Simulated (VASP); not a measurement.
SiO2, 24 atoms in the cell. The structure is cubic, space group Ia-3 (No. 206). Conventional cell: a = 8.720 Å, b = 8.720 Å, c = 8.720 Å, α = 90.00°, β = 90.00°, γ = 90.00°. Si (site symmetry 3) has 4 O at 1.59 to 1.64 Å within 2.1 Å. O (site symmetry 2) has 2 Si at 1.64 Å within 2.2 Å. Within 2.1 Å of O (site symmetry -3) lie 2 Si at 1.59 Å. 

* Program: VASP 6.6.1
* Task: single point
* Functional: r2SCAN
* Potentials or basis: VASP PAW PBE potentials, release 64 (Si, O)
* Cutoff: 520 eV
* k mesh: 4 × 4 × 4
* Occupations: gaussian, width 0.02 eV
* Spin: no spin polarisation
* Dipole correction: no
* Further INCAR settings: LREAL = Auto; ALGO = Normal; EDIFF = 1e-06; NBANDS = 82

Potentials or basis: VASP PAW PBE potentials, release 64 (Si, O).

Command:

```console
$ cat potpaw_PBE.64/Si/POTCAR potpaw_PBE.64/O/POTCAR > POTCAR
$ cp INCAR.step1 INCAR
$ mpirun -np 1 vasp_std > vasp.out
$ cp INCAR.step2 INCAR
$ mpirun -np 1 vasp_std > vasp.out
```

Hardware: 1 thread of Intel Xeon 8259CL, on a shared host.

Task: Estimate the wall time of this run.

Result: Run time: 32 min on 1 thread of Intel Xeon 8259CL (shared host), peak memory 0.53 GiB. Counts: k points 8.
